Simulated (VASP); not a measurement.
Here is a VASP 6.6.1 calculation.

The input INCAR:

```
SYSTEM = VN2
  PREC = Accurate
  ENCUT = 520
  EDIFF = 1E-7
  ISMEAR = 0
  SIGMA = 0.15
  LREAL = .False.
  LASPH = .True.
  NELM = 60
  ALGO = Normal
  ISIF = 2
  LWAVE = .False.
  LCHARG = .True.
  GGA = PE
  LELF = .True.
  LVHAR = .True.
  NBANDS = 32
```

KPOINTS

```
Automatic mesh
0
Gamma
  16 16 16
  0 0 0
```

The input POSCAR:

```
VN2
1.0
   -2.1533489894      2.1533489894      2.4221350486
    2.1533489894     -2.1533489894      2.4221350486
    2.1533489894      2.1533489894     -2.4221350486
V N
2 4
Direct
    0.2500000000      0.2500000000      0.0000000000
    0.7500000000      0.7500000000      0.0000000000
    0.1135731475      0.6135731475      0.7271462950
    0.6135731475      0.8864268525      0.5000000000
    0.8864268525      0.3864268525      0.2728537050
    0.3864268525      0.1135731475      0.5000000000
```

Potentials or basis: VASP PAW PBE potentials, release 64 (V_sv, N).

Run with:

```sh
$ cat potpaw_PBE.64/V_sv/POTCAR potpaw_PBE.64/N/POTCAR > POTCAR
$ mpirun -np 1 vasp_std > vasp.out
```

Predict the pressure.

8.8 GPa.

Predict the largest force.

0.148 eV/Å.

Forces in eV/Å, atoms in the order of the input:
```
V    0.000  0.000  0.000
V    0.000  0.000  0.000
N    0.105  0.105  0.000
N   -0.105  0.105  0.000
N   -0.105 -0.105  0.000
N    0.105 -0.105  0.000
```

Caveat: the cell differs from its parent crystal (strain +0.000 along x and y, -0.025 along z); the stress differs along the axes, from 4 to 18 GPa; the run has no spin polarisation.

Time and hardware: the PBE single point behind this (6 atoms in its input) took 9.3 min of wall time on one MPI rank of AMD EPYC 7R13 (Zen 3). The host was shared with other jobs.
